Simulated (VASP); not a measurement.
**C: single point with LDA**

C:

```
C
1.0
     1.73937    0.00000    0.00000
    -0.86969    1.50634    0.00000
     0.00000    0.00000   12.41842
C
4
Direct
  0.00000 0.00000 0.00000
  0.00000 0.00000 0.50000
  0.33333 0.66667 0.25000
  0.66667 0.33333 0.75000
```

```json
{
  "Program": "VASP 6.6.1",
  "Task": "single point",
  "Functional": "LDA",
  "Potentials or basis": "VASP PAW LDA potentials, release 64 (C)",
  "Cutoff": "600 eV",
  "k mesh": "24 × 24 × 3",
  "Occupations": "fermi-dirac, width 0.1 eV",
  "Spin": "no spin polarisation",
  "Dipole correction": "no",
  "Further INCAR settings": "ALGO = Normal; EDIFF = 1e-06; NBANDS = 16"
}
```

```json
{"Pressure": "-13.3 GPa", "Band gap on the k mesh": "zero (bands 8 and 9 overlap by 2.12 eV)"}
```

Stress tensor (GPa, compression positive):
```
-19.23   0.00   0.00
  0.00 -19.23   0.00
  0.00   0.00  -1.44
```

Levels at points of the mesh, in eV from the Fermi level:
```tsv
k point	band 6	band 7	band 8	band 9	band 10	band 11
(0.00, 0.00, 0.00)	-8.30	-8.30	-6.60	4.08	7.65	7.65
(0.50, 0.00, 0.00)	-4.92	-4.92	-4.78	1.87	2.22	2.26
```

It used 50 s of CPU time on 1 thread of Intel Xeon 8481C, with other jobs on the host.

Caveat: the stress differs along the axes, from -19 to -1 GPa.
